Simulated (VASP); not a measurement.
# In2GeO3 (P4/mmm) in VASP: relaxation of cell and atoms with PBE

Aim: the relaxation of cell and atoms of In2GeO3 with PBE.

Program: VASP 6.6.1. These are calculated values, not measurements. Logs are shortened: lines on timing, memory, paths and dates and some standing lists are left out, and cuts for length are marked.

### Step 1. The cell of the first run

The structure is tetragonal, space group P4/mmm (No. 123). The conventional cell has a = 4.237 Å, b = 4.237 Å, c = 6.288 Å, α = 90.00°, β = 90.00°, γ = 90.00°. In (site symmetry mmm) has 4 O at 2.77 Å and 4 In at 3.00 Å within 3.6 Å. Within 1.8 Å of Ge (site symmetry 4/mmm) lie 2 O at 1.36 Å. O (site symmetry 4mm) has 1 Ge at 1.36 Å within 1.8 Å. O (site symmetry 4/mmm) has 4 Ge at 3.00 Å and 8 O at 3.29 Å and 8 In at 3.79 Å within 3.9 Å.

The cell was generated, and may not be a known phase.

### Step 2. Relaxation of cell and atoms, PBE

Input file INCAR:

```
ALGO = Normal
EDIFF = 1E-7
EDIFFG = -0.08
ENCUT = 600
GGA = PE
GGA_COMPAT = F
IBRION = 2
ISIF = 3
ISMEAR = 0
LASPH = T
LCHARG = F
LREAL = F
LWAVE = F
NELM = 120
NELMIN = 4
NSW = 36
PREC = Accurate
SIGMA = 0.15
```

Input file KPOINTS:

```
k-points
0
Gamma
  3 3 2
```

Input file POSCAR:

```
In2GeO3
1.0
    4.2371187500      0.0000000000      0.0000000000
    0.0000000000      4.2371187500      0.0000000000
    0.0000000000      0.0000000000      6.2879466300
In Ge O
2 1 3
Direct
    0.0000000000      0.5000000000      0.5000000000
    0.5000000000      0.0000000000      0.5000000000
    0.0000000000      0.0000000000      0.0000000000
    0.0000000000      0.0000000000      0.7831169700
    0.0000000000      0.0000000000      0.2168830300
    0.5000000000      0.5000000000      0.0000000000
```

Potentials or basis: VASP PAW PBE potentials, release 64 (In_d, Ge_d, O).

Launch:

```
cat potpaw_PBE.64/In_d/POTCAR potpaw_PBE.64/Ge_d/POTCAR potpaw_PBE.64/O/POTCAR > POTCAR
mpirun -np 1 vasp_std > vasp.out
```

OUTCAR:

```text
EDIFF = 1E-7
   EDIFFG = -0.08
   ENCUT = 600
   GGA = PE
   IBRION = 2
   ISIF = 3
   ISMEAR = 0
   LASPH = T
   LREAL = F
   NELM = 120
   NELMIN = 4
   NSW = 36
   PREC = Accurate

 ion  position               nearest neighbor table
   1  0.000  0.500  0.500-   4 2.77   5 2.77   4 2.77   5 2.77   2 3.00   2 3.00   2 3.00   2 3.00

   2  0.500  0.000  0.500-   4 2.77   5 2.77   4 2.77   5 2.77   1 3.00   1 3.00   1 3.00   1 3.00

   3  0.000  0.000  0.000-   4 1.36   5 1.36
   4  0.000  0.000  0.783-   3 1.36   2 2.77   1 2.77   1 2.77   2 2.77
   5  0.000  0.000  0.217-   3 1.36   2 2.77   1 2.77   1 2.77   2 2.77
   6  0.500  0.500  0.000-

  LATTYP: Found a simple tetragonal cell.
 ALAT       =     4.2371187500
 C/A-ratio  =     1.4840147282

  Lattice vectors:

 A1 = (   4.2371187500,   0.0000000000,   0.0000000000)
 A2 = (   0.0000000000,   4.2371187500,   0.0000000000)
 A3 = (   0.0000000000,   0.0000000000,   6.2879466300)

Analysis of symmetry for initial positions (statically):
=====================================================================
 Subroutine PRICEL returns:
 Original cell was already a primitive cell.

 Routine SETGRP: Setting up the symmetry group for a
 simple tetragonal supercell.

 Subroutine GETGRP returns: Found 16 space group operations
 (whereof 16 operations were pure point group operations)
 out of a pool of 16 trial point group operations.

The static configuration has the point symmetry D_4h.

Analysis of symmetry for dynamics (positions and initial velocities):
=====================================================================
 Subroutine PRICEL returns:
 Original cell was already a primitive cell.

 Routine SETGRP: Setting up the symmetry group for a
 simple tetragonal supercell.

 Subroutine GETGRP returns: Found 16 space group operations
 (whereof 16 operations were pure point group operations)
 out of a pool of 16 trial point group operations.

The dynamic configuration has the point symmetry D_4h.

 Subroutine INISYM returns: Found 16 space group operations
 (whereof 16 operations are pure point group operations),
 and found     1 'primitive' translations

----------------------------------------------------------------------------------------

                                     Primitive cell

  volume of cell :     112.8886

  direct lattice vectors                    reciprocal lattice vectors
     4.237118750  0.000000000  0.000000000     0.236009434  0.000000000  0.000000000
     0.000000000  4.237118750  0.000000000     0.000000000  0.236009434  0.000000000
     0.000000000  0.000000000  6.287946630     0.000000000  0.000000000  0.159034429

  length of vectors
     4.237118750  4.237118750  6.287946630     0.236009434  0.236009434  0.159034429

  position of ions in fractional coordinates (direct lattice)
     0.000000000  0.500000000  0.500000000
     0.500000000  0.000000000  0.500000000
     0.000000000  0.000000000  0.000000000
     0.000000000  0.000000000  0.783116970
     0.000000000  0.000000000  0.216883030
     0.500000000  0.500000000  0.000000000

  ion indices of the primitive-cell ions
   primitive index   ion index
                 1           1
                 2           2
                 3           3
                 4           4
                 5           5
                 6           6

----------------------------------------------------------------------------------------

 KPOINTS: k-points

Automatic generation of k-mesh.
 Grid dimensions read from file:
 generate k-points for:    3    3    2

 Generating k-lattice:

  Cartesian coordinates                     Fractional coordinates (reciprocal lattice)
     0.078669811  0.000000000  0.000000000     0.333333333  0.000000000  0.000000000
     0.000000000  0.078669811  0.000000000     0.000000000  0.333333333  0.000000000
     0.000000000  0.000000000  0.079517214     0.000000000  0.000000000  0.500000000

  Length of vectors
     0.078669811  0.078669811  0.079517214

  Shift w.r.t. Gamma in fractional coordinates (k-lattice)
     0.000000000  0.000000000  0.000000000

 Subroutine IBZKPT returns following result:
 ===========================================

 Found      6 irreducible k-points:

 Following reciprocal coordinates:
            Coordinates               Weight
  0.000000  0.000000  0.000000      1.000000
  0.333333  0.000000  0.000000      4.000000
  0.333333  0.333333  0.000000      4.000000
  0.000000  0.000000  0.500000      1.000000
  0.333333  0.000000  0.500000      4.000000
  0.333333  0.333333  0.500000      4.000000
   k-points           NKPTS =      6   k-points in BZ     NKDIM =      6   number of bands    NBANDS=     34
   number of dos      NEDOS =    301   number of ions     NIONS =      6
   total plane-waves  NPLWV =  64800
   dimension x,y,z NGX =    36 NGY =   36 NGZ =   50
   dimension x,y,z NGXF=    72 NGYF=   72 NGZF=  100
   ions per type =               2   1   3
   NGX,Y,Z   is equivalent  to a cutoff of  14.12, 14.12, 13.22 a.u.
   NGXF,Y,Z  is equivalent  to a cutoff of  28.25, 28.25, 26.44 a.u.
 SYSTEM =  unknown system
   PREC   = accura    normal or accurate (medium, high low for compatibility)
   ISTART =      0    job   : 0-new  1-cont  2-samecut
   ICHARG =      2    charge: 1-file 2-atom 10-const
   ISPIN  =      1    spin polarized calculation?
   LNONCOLLINEAR =      F non collinear calculations
   LSORBIT =      F    spin-orbit coupling
   LASPH  =      T    aspherical Exc in radial PAW
   ENCUT  =  600.0 eV  44.10 Ry    6.64 a.u.   8.46  8.46 12.56*2*pi/ulx,y,z
   NELM   =    120;   NELMIN=  4; NELMDL= -5     # of ELM steps
   EDIFF  = 0.1E-06   stopping-criterion for ELM
   LREAL  =      F    real-space projection
   EDIFFG = -.8E-01   stopping-criterion for IOM
   NSW    =     36    number of steps for IOM
   IBRION =      2    ionic relax: 0-MD 1-quasi-New 2-CG
   NFREE  =      1    steps in history (QN), initial steepest desc. (CG)
   ISIF   =      3    stress and relaxation
   ISYM   =      2    0-nonsym 1-usesym 2-fastsym
   POTIM  = 0.5000    time-step for ionic-motion
   TEBEG  =    0.0;   TEEND  =   0.0 temperature during run
   PSTRESS=    0.0 pullay stress
   NELECT =      58.0000    total number of electrons
   NUPDOWN=      -1.0000    fix difference up-down
   EMIN   =  10.00;   EMAX   =-10.00  energy-range for DOS
   EFERMI =   0.00;   METHOD = LEGACY
   ISMEAR =     0;   SIGMA  =   0.15  broadening in eV -4-tet -1-fermi 0-gaus
   EFERMI_NEDOS =   21; number of points for ismear=-14 and -15
   IALGO  =     38    algorithm
   IMIX   =      4    mixing-type and parameters
     AMIX     =   0.40;   BMIX     =  1.00
     AMIX_MAG =   1.60;   BMIX_MAG =  1.00
  volume/ion in A,a.u.               =      18.81       126.97
  Fermi-wavevector in a.u.,A,eV,Ry     =   1.311196  2.477800 23.391594  1.719234
  Thomas-Fermi vector in A             =   2.441674
   LORBIT       =      0    0 simple, 1 ext, 2 COOP (PROOUT), +10 PAW based schemes
   GGA     = PE    functional components
   LHFCALC =     F    Hartree Fock is set to
   AEXX    =    0.0000 exact exchange contribution
   IVDW    =     0    specifies the selected vdW correction
   LEPSILON=     F    determine dielectric tensor
   LRPA    =     F    only Hartree local field effects (RPA)
 conjugate gradient relaxation of ions
 non-spin polarized calculation
 Gauss-broadening in eV      SIGMA  =   0.15
  energy-cutoff  :      600.00
  volume of cell :      112.89
 maximum number of plane-waves:      3787
 NGX is ok and might be reduce to    36

--------------------------------------- Ionic step        1  -------------------------------------------

 number of electron      58.0000016 magnetization

 Free energy of the ion-electron system (eV)
  ---------------------------------------------------
  ext. energy  EPLUGINS =         0.00000000
  ---------------------------------------------------
  free energy    TOTEN  =       -19.79683809 eV

  energy without entropy =      -19.75917656  energy(sigma->0) =      -19.77800732

------------------------ aborting loop because EDIFF is reached ----------------------------------------

  FORCE on cell =-STRESS in cart. coord.  units (eV):
  Direction    XX          YY          ZZ          XY          YZ          ZX
  --------------------------------------------------------------------------------------
  -------------------------------------------------------------------------------------
  Total       -1.8590540     -1.8590540     66.2144659      0.0000000     -0.0000000      0.0000000
  in kB      -26.3847192    -26.3847192    939.7521859      0.0000000     -0.0000000      0.0000000
  external PRESSURE =     295.6609158 kB  Pullay stress =       0.0000000 kB
[... 101 lines left out ...]
  FREE ENERGIE OF THE ION-ELECTRON SYSTEM (eV)
  ---------------------------------------------------
  free  energy   TOTEN  =       -22.0348378705 eV

  energy  without entropy=      -21.9607467372  energy(sigma->0) =      -21.99779230

 E-fermi :   3.5498     XC(G=0):  -9.4890

 val. band max:        3.5249501250   @ k =   0.3333   0.3333   0.0000
 cond. band min:       4.1049007193   @ k =   0.3333   0.3333   0.5000
 fundamental gap:      0.5799505943
 Fermi energy:         3.5497752814

 k-point     1 :       0.0000    0.0000    0.0000
  band No.  band energies     occupation
      1     -22.1620      2.00000
      2     -21.9433      2.00000
      3     -21.9330      2.00000
      4     -21.7599      2.00000
      5     -21.7599      2.00000
      6     -15.3969      2.00000
[... 211 lines left out ...]
     33       7.4466      0.00000
     34       7.5215      0.00000

[... ionic steps 4 to 15 ...]

--------------------------------------- Ionic step       16  -------------------------------------------

 number of electron      58.0000006 magnetization

 E-fermi :   4.6392     XC(G=0): -10.0186

 val. band max:        4.6125142998   @ k =   0.3333   0.3333   0.5000
 cond. band min:       4.6400411960   @ k =   0.3333   0.3333   0.0000
 fundamental gap:      0.0275268962
 Fermi energy:         4.6391799414

 k-point     1 :       0.0000    0.0000    0.0000
  band No.  band energies     occupation
      1     -20.8794      2.00000
      2     -20.7291      2.00000
      3     -20.7130      2.00000
      4     -20.5710      2.00000
      5     -20.5710      2.00000
      6     -14.3324      2.00000
[... 288 lines left out ...]
  energy  without entropy=      -26.0434357802  energy(sigma->0) =      -26.06688431

--------------------------------------- Ionic step       18  -------------------------------------------

 number of electron      58.0000010 magnetization

 Free energy of the ion-electron system (eV)
  ---------------------------------------------------
  ext. energy  EPLUGINS =         0.00000000
  ---------------------------------------------------
  free energy    TOTEN  =       -26.09119816 eV

  energy without entropy =      -26.04531275  energy(sigma->0) =      -26.06825546

 E-fermi :   4.3567     XC(G=0):  -9.9200

 val. band max:        4.3471521026   @ k =   0.3333   0.3333   0.0000
 cond. band min:       4.5177216635   @ k =   0.3333   0.3333   0.5000
 fundamental gap:      0.1705695609
 Fermi energy:         4.3567472018

 k-point     1 :       0.0000    0.0000    0.0000
  band No.  band energies     occupation
      1     -21.0974      2.00000
      2     -20.9326      2.00000
      3     -20.9173      2.00000
      4     -20.7682      2.00000
      5     -20.7682      2.00000
      6     -14.4587      2.00000
[... 244 lines left out ...]
  FREE ENERGIE OF THE ION-ELECTRON SYSTEM (eV)
  ---------------------------------------------------
  free  energy   TOTEN  =       -26.0911981596 eV

  energy  without entropy=      -26.0453127513  energy(sigma->0) =      -26.06825546

 reached required accuracy - stopping structural energy minimisation
```

Wall time 15 min (1 thread of Intel Xeon 8481C, shared host); peak memory 0.27 GiB.

Results:

```
Free energy                           : -26.0912 eV
Relaxed volume                        : 17.56 Å³/atom
Relaxed cell                          : a = 3.916 Å, b = 3.916 Å, c = 6.873 Å, α = 90.00°, β = 90.00°, γ = 90.00°
Space group after relaxing (to 0.1 Å) : P4/mmm (No. 123)
Energy gained by relaxing             : 1049.1 meV/atom
Ionic steps                           : 18
Pressure after relaxing               : -0.1 GPa
Largest force after relaxing          : 0.057 eV/Å
Band gap on the k mesh                : zero (bands 29 and 30 overlap by 0.66 eV)
```

Forces on the atoms (eV/Å):
```
In   0.000  0.000  0.000
In   0.000  0.000  0.000
Ge   0.000  0.000  0.000
O    0.000  0.000  0.057
O    0.000  0.000 -0.057
O    0.000  0.000  0.000
```

Step by step:
| step | energy change (eV) | largest force (eV/Å) | pressure (GPa) | volume (Å³) |
| --- | --- | --- | --- | --- |
| 1 | 0.0000 | 24.0767 | 29.57 | 112.89 |
| 2 | -0.6384 | 5.1960 | -6.00 | 167.86 |
| 3 | -2.2380 | 4.1300 | -8.60 | 160.64 |
| 4 | -3.1010 | 2.7776 | -9.59 | 155.55 |
| 5 | -4.3944 | 0.5129 | -10.80 | 141.26 |
| 6 | -5.2400 | 0.1287 | -9.68 | 127.19 |
| 7 | -5.7050 | 0.9792 | -6.72 | 120.07 |
| 8 | -5.9196 | 0.6682 | -2.99 | 116.48 |
| 9 | -5.9126 | 0.1649 | -0.39 | 114.83 |
| 10 | -5.9297 | 0.4267 | -2.06 | 115.85 |
| 11 | -5.9301 | 0.3653 | -1.85 | 115.71 |
| 12 | -6.0467 | 0.1643 | -1.42 | 112.76 |
| 13 | -6.2693 | 0.1441 | 1.38 | 103.88 |
| 14 | -6.2700 | 0.1554 | 2.23 | 102.26 |
| 15 | -6.2587 | 0.4590 | -1.16 | 104.71 |
| 16 | -6.2871 | 0.1550 | 0.67 | 103.32 |
| 17 | -6.2935 | 0.0929 | 0.15 | 104.62 |
| 18 | -6.2944 | 0.0569 | -0.14 | 105.38 |

Final structure:
```yaml
crystal:
  lattice:
    - [3.91582, 0.00000, 0.00000]
    - [0.00000, 3.91582, 0.00000]
    - [0.00000, 0.00000, 6.87273]
  atoms:
    - { symbol: In, position: [0.00000, 0.50000, 0.50000] }
    - { symbol: In, position: [0.50000, 0.00000, 0.50000] }
    - { symbol: Ge, position: [0.00000, 0.00000, 0.00000] }
    - { symbol: O, position: [0.00000, 0.00000, 0.74312] }
    - { symbol: O, position: [0.00000, 0.00000, 0.25688] }
    - { symbol: O, position: [0.50000, 0.50000, 0.00000] }
```

Caveat: the k points lie up to 0.53 Å⁻¹ apart in the final cell, too coarse for converged energies and pressures of a metal; spin-orbit coupling is left out, which moves the levels of the heavy elements; the relaxation stopped at a loose force limit of 0.08 eV/Å, so its end isn't a converged minimum.

The gap in the log of VASP goes by the Fermi energy; the results here count the filled bands.